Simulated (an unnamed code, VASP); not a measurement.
Two plane-wave programs on Mg3BiSb

POSCAR

```
Mg3BiSb
1.0
    4.6161112659      0.0000000000      0.0000000000
   -2.3080556330      3.9976696229      0.0000000000
    0.0000000000      0.0000000000      7.3220464697
Mg Sb Bi
3 1 1
Direct
    0.0000000000      0.0000000000      0.0049908370
    0.3333333333      0.6666666667      0.3643664175
    0.6666666667      0.3333333333      0.6270938858
    0.6666666667      0.3333333333      0.2280596406
    0.3333333333      0.6666666667      0.7754892191
```

Contents of INCAR.step1:

```
ALGO     = Normal         # electronic algorithm
EDIFF    = 1E-4           # SCF threshold, eV
ENCUT    = 520            # plane-wave cutoff, eV
GGA      = PE             # functional
ISMEAR   = -1             # smearing method
LASPH    = True           # aspherical terms in the spheres
LCHARG   = False          # write CHGCAR
LREAL    = False          # projectors in reciprocal space
LWAVE    = True           # write WAVECAR
NBANDS   = 21             # bands
NELM     = 80             # most SCF steps
PREC     = Accurate       # precision mode
SIGMA    = 0.02           # smearing width, eV
```

File INCAR.step2:

```
ALGO     = Normal         # electronic algorithm
EDIFF    = 1E-7           # SCF threshold, eV
ENCUT    = 520            # plane-wave cutoff, eV
ISIF     = 2              # what is computed and relaxed
ISMEAR   = -1             # smearing method
ISTART   = 1            
LASPH    = True           # aspherical terms in the spheres
LCHARG   = False          # write CHGCAR
LMIXTAU  = True         
LREAL    = False          # projectors in reciprocal space
LWAVE    = False          # write WAVECAR
METAGGA  = R2SCAN         # meta-GGA
NBANDS   = 21             # bands
NELM     = 80             # most SCF steps
PREC     = Accurate       # precision mode
SIGMA    = 0.02           # smearing width, eV
```

File KPOINTS:

```
k-points
0
Gamma
  6 6 4
```

Input for the unnamed code:

```yaml
crystal:
  lattice:
    - [4.6161112659, 0.0, 0.0]
    - [-2.308055633, 3.9976696229, 0.0]
    - [0.0, 0.0, 7.3220464697]
  atoms:
    - { symbol: Mg, position: [0.0, 0.0, 0.004990837] }
    - { symbol: Mg, position: [0.3333333333, 0.6666666667, 0.3643664175] }
    - { symbol: Mg, position: [0.6666666667, 0.3333333333, 0.6270938858] }
    - { symbol: Sb, position: [0.6666666667, 0.3333333333, 0.2280596406] }
    - { symbol: Bi, position: [0.3333333333, 0.6666666667, 0.7754892191] }
kpoints:
  mp_grid: { grid: [6, 6, 4] }
hamiltonian:
  xc: r2scan
scf:
  occupations: { method: fermi_dirac, width: 0.02 }
  n_extra_bands: 5
output:
  forces: true
  stress: true
  eigenvalues: true
```

Alike in both runs: task single point; functional r2SCAN; k mesh 6 × 6 × 4; occupations fermi-dirac, width 0.02 eV; no spin polarisation.

```csv
,VASP,unnamed code
version,VASP 6.6.1,unnamed code
potentials or method,"VASP PAW PBE potentials, release 64 (Mg, Sb, Bi_d)","plane waves, PAW"
plane-wave cutoff (eV),520,500
valence electrons in the cell,26,60
```

```csv
,VASP,unnamed code,unnamed code less VASP
pressure (GPa),-0.1,0.0,+0.13
rms of the force components (eV/Å),0.007,0.001,-0.0055
```

VASP's potentials were made for PBE, not for r2SCAN. Atom by atom the forces differ by 0.007 eV/Å (rms over components). VASP's potentials hold 26 valence electrons a cell and the unnamed code's 60, so a difference there can come from the potentials and not from the codes.

Spin-orbit coupling is off throughout.

Run times:

- unnamed code: 11 s of wall time on 2 threads of an Arm Neoverse V1, started by `dft run input.yaml --threads 2 --pin off --max-ram 3686MiB --backend cpu --events-out ev --progress --plain --runs-dir out`.

Each time is that of a single run on a shared host, so it is rough. A time includes anything else that the run computed. The unnamed code was a development build. These times show the scale of the cost.
